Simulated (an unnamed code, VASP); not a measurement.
**HC4 in VASP and in the unnamed code**

```
C H
1.0
     4.93140    0.00000    0.00000
    -2.46570    4.27072    0.00000
     0.00000    0.00000   18.00000
C H
8 2
Direct
  0.16667 0.33333 0.22222
  0.16667 0.83333 0.22222
  0.66667 0.33333 0.22222
  0.66667 0.83333 0.22222
  0.33333 0.16667 0.22222
  0.33333 0.66667 0.22222
  0.83333 0.16667 0.22222
  0.83333 0.66667 0.22222
  0.13026 0.13026 0.24722
  0.36974 0.36974 0.24722
```

Alike in both runs: task single point; functional PBE; dispersion D3(BJ); k mesh 6 × 6 × 1; occupations gaussian, width 0.1 eV; no spin polarisation.

```csv
,VASP,unnamed code
version,VASP 6.6.1,unnamed code
potentials or method,"VASP PAW PBE potentials, release 64 (C, H)","scalar-relativistic, plane waves, PAW"
plane-wave cutoff (eV),520,420
valence electrons in the cell,34,34
```

VASP gave:

```
gap on the k mesh at the Fermi level (eV) : none
rms of the force components (eV/Å)        : 4.607
```

**Question.** Estimate the unnamed code's values.

**Answer.** gap on the k mesh at the Fermi level (eV): none; rms of the force components (eV/Å): 4.568.

Atom by atom the forces differ by 0.044 eV/Å (rms over components). A gap of «none» marks a metal or a gap that the smearing closes. The unnamed code's warnings: structure snapped to symmetry.

Cost of the runs:

|  | VASP | unnamed code |
| --- | --- | --- |
| wall time | not given | 12 s |
| run on | 1 core | 1 thread |
| processor | Intel Xeon 6975P-C (Granite Rapids) | Arm Neoverse V2 |
| launch command | `mpirun -np 1 vasp_std > vasp.out` | `dft run input.yaml --threads 1 --pin off --max-ram 3072MiB --backend cpu --events-out ev --progress --plain --runs-dir out` |

Each run was timed once on a shared host, so it is rough. A time includes anything else that the run computed. The unnamed code was a development build. These times show the scale of the cost.
